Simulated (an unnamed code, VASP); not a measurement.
## One calculation of Re, two programs

```
Re
1.0
     0.00000    1.93139    1.93139
     1.93139    0.00000    1.93139
     1.93139    1.93139    0.00000
Re
1
Direct
  0.00000 0.00000 0.00000
```

Alike in both runs: functional LDA; k mesh 18 × 18 × 18; occupations fermi-dirac, width 0.05 eV; non-collinear spin, spin-orbit coupling.

The unnamed code relaxed the structure, and its values are those at the end. VASP's run is a single point on that final structure, the one shown.

```csv
,VASP,unnamed code
version,VASP 6.6.1,unnamed code
potentials or method,"VASP PAW LDA potentials, release 64 (Re)","PAW with the unnamed code's default frozen-core files, fully relativistic files with spin-orbit coupling"
plane-wave cutoff (eV),520,420
valence electrons in the cell,7,15
```

```tsv
	VASP	unnamed code	unnamed code less VASP
pressure (GPa)	1.4	0.0	-1.43
```

LDA's correlation is that of Perdew and Zunger in VASP and of Perdew and Wang (1992) in the unnamed code. VASP's potentials hold 7 valence electrons a cell and the unnamed code's 15, so a difference there can come from the potentials and not from the codes.

How long it took:

|  | unnamed code | VASP |
| --- | --- | --- |
| wall time | 11 s | not given |
| run on | 2 threads | 1 core |
| processor | Arm Neoverse V2 | Intel Xeon 6975P-C (Granite Rapids) |
| launch command | `dft run input.yaml --threads 2 --pin off --max-ram 5120MiB --backend cpu --events-out ev --progress --plain --runs-dir out` | `mpirun -np 1 vasp_ncl > vasp.out` |

Each time is that of a single run on a host shared with other jobs, which can slow it. The unnamed code's time covers its whole relaxation, of 4 steps. The unnamed code was a development build.
